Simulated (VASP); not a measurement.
Wanted: the native input for a VASP 6.6.1 run.

```yaml
Task: single point
Functional: PBEsol
Dispersion: D3(BJ)
Potentials_or_basis: VASP PAW PBE potentials, release 64 (S, W_sv, Se)
Cutoff: 400 eV
k_mesh: 12 × 12 × 1
Occupations: gaussian, width 0.04 eV
Spin: no spin polarisation
Dipole_correction: yes
Further_INCAR_settings: ALGO = Normal; EDIFF = 1e-06; NBANDS = 20; NELMDL = -8
```

The structure of WSeS lies in POSCAR:

```
WSeS
1.0
    3.2277828054      0.0000000000      0.0000000000
   -1.6138914027      2.7953419074      0.0000000000
    0.0000000000      0.0000000000     24.5200000000
S W Se
1 1 1
Direct
    0.3333333333      0.6666666667      0.5545709177
    0.6666666667      0.3333333333      0.6165088152
    0.3333333333      0.6666666667      0.6856191032
```

These files were run (other wordings do the same):

INCAR

```
  PREC = Accurate
  ENCUT = 400
  EDIFF = 1E-6
  ISMEAR = 0
  SIGMA = 0.04
  LREAL = False
  LASPH = True
  NELM = 120
  ALGO = Normal
  ISIF = 2
  LWAVE = False
  LCHARG = False
  LDIPOL = True
  IDIPOL = 3
  DIPOL = 0.5 0.5 0.619
  GGA = PS
  IVDW = 12
  NBANDS = 20
  GGA_COMPAT = False
  NELMDL = -8
```

KPOINTS

```
Automatic mesh
0
Gamma
  12 12 1
```

Potentials or basis: VASP PAW PBE potentials, release 64 (S, W_sv, Se).

Launch:

```sh
$ cat potpaw_PBE.64/S/POTCAR potpaw_PBE.64/W_sv/POTCAR potpaw_PBE.64/Se/POTCAR > POTCAR
$ mpirun -np 1 vasp_std > vasp.out
```

It gave:

```json
{
 "Largest force": "0.101 eV/Å",
 "Band gap on the k mesh": "1.73 eV",
 "Dispersion energy per atom": "-0.265 eV"
}
```

Caveat: the PAW data sets were made with another functional, which shifts forces and pressure a little; spin-orbit coupling is left out, which moves the levels of the heavy elements.

It took 86 s on 1 thread of Intel Xeon 8481C (shared host), peak memory 0.31 GiB.
